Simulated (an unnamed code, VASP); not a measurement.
# GaN in VASP and in the unnamed code

File INCAR:

```
SYSTEM = GaN
PREC = Accurate
ENCUT = 520
EDIFF = 1E-6
ISMEAR = 0
SIGMA = 0.05
LREAL = .False.
LASPH = .True.
NELM = 60
ALGO = Normal
ISIF = 2
LWAVE = .False.
LCHARG = .False.
GGA = PE
NBANDS = 16
```

Contents of KPOINTS:

```
Automatic mesh
0
Gamma
  12 12 12
  0 0 0
```

Contents of POSCAR:

```
GaN
1.0
    0.8892553337      2.7948024773      2.7948024773
    2.7948024773      0.8892553337      2.7948024773
    2.7948024773      2.7948024773      0.8892553337
Ga N
1 1
Direct
    0.0000000000      0.0000000000      0.0000000000
    0.7500000000      0.7500000000      0.7500000000
```

Input for the unnamed code:

```yaml
crystal:
  lattice:
    - [0.8892553337, 2.7948024773, 2.7948024773]
    - [2.7948024773, 0.8892553337, 2.7948024773]
    - [2.7948024773, 2.7948024773, 0.8892553337]
  atoms:
    - { symbol: Ga, position: [0.0, 0.0, 0.0] }
    - { symbol: "N", position: [0.75, 0.75, 0.75] }
basis:
  ecutwfc: 420
kpoints:
  mp_grid: { grid: [12, 12, 12] }
hamiltonian:
  xc: pbe
scf:
  occupations: { method: gaussian, width: 0.05 }
output:
  forces: true
  stress: true
  eigenvalues: true
```

Alike in both runs: task single point; functional PBE; k mesh 12 × 12 × 12; occupations gaussian, width 0.05 eV; no spin polarisation.

|  | VASP | unnamed code |
| --- | --- | --- |
| version | VASP 6.6.1 | unnamed code |
| potentials or method | VASP PAW PBE potentials, release 64 (Ga_d, N), cutoff 520 eV | scalar-relativistic, plane waves, PAW |
| valence electrons in the cell | 18 | 18 |

The unnamed code gave:

```
gap on the k mesh at the Fermi level (eV) : none
rms of the force components (eV/Å)        : 0.475
```

**Question.** Estimate VASP's values.

**Answer.** gap on the k mesh at the Fermi level (eV): none; rms of the force components (eV/Å): 0.458.

Atom by atom the forces differ by 0.017 eV/Å (rms over components). A gap of «none» marks a metal or a gap that the smearing closes. With one functional, cell and mesh, what is left measures potentials, basis and numerics.

Run times:

|  | VASP | unnamed code |
| --- | --- | --- |
| wall time | not given | 2.9 s |
| run on | 1 core | 1 thread |
| processor | Intel Xeon Platinum 8259CL (Skylake/Cascade Lake) | Intel Xeon 6975P-C (Granite Rapids) |
| launch command | `mpirun -np 1 vasp_std > vasp.out` | `dft run input.yaml --threads 1 --pin off --max-ram 2560MiB --backend cpu --events-out ev --progress --plain --runs-dir out` |

Each time is that of a single run on a host shared with other jobs, which can slow it. A run may also have computed things that aren't shown. The unnamed code was a development build.
